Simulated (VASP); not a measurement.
Crystal: FeO.

```
Fe O
1.0
     1.51768    0.87623    2.51579
    -1.51768    0.87623    2.51579
     0.00000   -1.75247    2.51579
Fe O
1 1
Cartesian
  0.0000 0.0000 0.0000
  0.0000 0.0000 3.7737
```

Base run:

| Item | Value |
| --- | --- |
| Program | VASP 6.6.1 |
| Functional | PBEsol |
| Potentials or basis | VASP PAW PBE potentials, release 64 (Fe, O) |
| Cutoff | 600 eV |
| k mesh | 8 × 8 × 8 |
| Occupations | gaussian, width 0.05 eV |
| Spin | collinear spin, ferromagnetic start |
| Starting moments | [3.64, -0.01] μB |
| Fixed moment | 3.6 μB |
| Hubbard terms | Fe d U = 7.0 eV |

Its results: pressure -7.8 GPa; site moments Fe +3.68; O -0.02 μB.

Q: The run is repeated on the same cell with these changes: fixed moment from 3.6 μB to 2 μB; moments at the start from [3.64, -0.01] to [2.0, 0.0]. What comes out?

A: Pressure -13.4 GPa; site moments Fe +2.27; O -0.27 μB.

Caveats: the cell stands under tension; the PAW data sets were made with another functional, which shifts forces and pressure a little; the total moment is fixed, so each spin has its own Fermi level and the state may be an excited one; a cell with one magnetic atom can't hold antiferromagnetic order, which such compounds often take.

Of two timed runs behind this (PBEsol+U single point; inputs of 2 atoms), the shorter took 39 s of wall time and the longer 44 s, on one MPI rank of Intel Xeon 8481C. Launch command: `mpirun -np 1 vasp_std > vasp.out`. The hosts were shared with other jobs, which can slow a run.
